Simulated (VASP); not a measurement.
MgO, 2 atoms in the cell. The structure is cubic, space group Fm-3m (No. 225). The conventional cell has a = 4.257 Å, b = 4.257 Å, c = 4.257 Å, α = 90.00°, β = 90.00°, γ = 90.00°. Within 2.8 Å of Mg (site symmetry m-3m) lie 6 O at 2.13 Å. O (site symmetry m-3m) has 6 Mg at 2.13 Å within 2.8 Å. 

```yaml
Program: VASP 6.6.1
Task: single point
Functional: LDA
Potentials_or_basis: VASP PAW LDA potentials, release 64 (Mg_sv, O)
Cutoff: 840 eV
k_mesh: 9 × 9 × 9
Occupations: gaussian, width 0.01 eV
Spin: no spin polarisation
Dipole_correction: no
Further_INCAR_settings: ALGO = Normal; EDIFF = 1e-06; NBANDS = 15
```

Potentials or basis: VASP PAW LDA potentials, release 64 (Mg_sv, O).

Command:

```console
$ cat potpaw_LDA.64/Mg_sv/POTCAR potpaw_LDA.64/O/POTCAR > POTCAR
$ mpirun -np 1 vasp_std > vasp.out
```

Hardware: 1 thread of AMD EPYC 7R13 Processor (Zen 3), on a shared host.

Q: Estimate the wall time of this run.

A: Run time: 14 s on 1 thread of AMD EPYC 7R13 Processor (Zen 3), with other jobs on the host, peak memory 0.12 GiB. Counts: scf iterations 12, k points 35.
